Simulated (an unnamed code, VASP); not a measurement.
## Two plane-wave programs on Ti

```xyz
1
Lattice="0.0000 1.9475 1.9475 1.9475 0.0000 1.9475 1.9475 1.9475 0.0000" Properties=species:S:1:pos:R:3 pbc="T T T"
Ti    0.0000    0.0000    0.0000
```

Alike in both runs: task single point; functional LDA; k mesh 15 × 15 × 15; occupations fermi-dirac, width 0.1 eV; no spin polarisation.

|  | VASP | unnamed code |
| --- | --- | --- |
| version | VASP 6.6.1 | unnamed code |
| potentials or method | VASP PAW LDA potentials, release 64 (Ti_sv), cutoff 520 eV | plane waves (420 eV) with PAW, scalar-relativistic |
| valence electrons in the cell | 12 | 12 |

```csv
,VASP,unnamed code,unnamed code less VASP
pressure (GPa),11.3,11.6,+0.26
```

LDA's correlation is that of Perdew and Zunger in VASP and of Perdew and Wang (1992) in the unnamed code.

How long it took:

|  | VASP | unnamed code |
| --- | --- | --- |
| wall time | not given | 0.76 s |
| run on | 1 core | 2 threads |
| processor | Intel Xeon 6975P-C (Granite Rapids) | Arm Neoverse V1 |
| launch command | `mpirun -np 1 vasp_std > vasp.out` | not recorded |

Each time is that of a single run on a shared host, so it is rough. A time includes anything else that the run computed. The unnamed code was a development build.
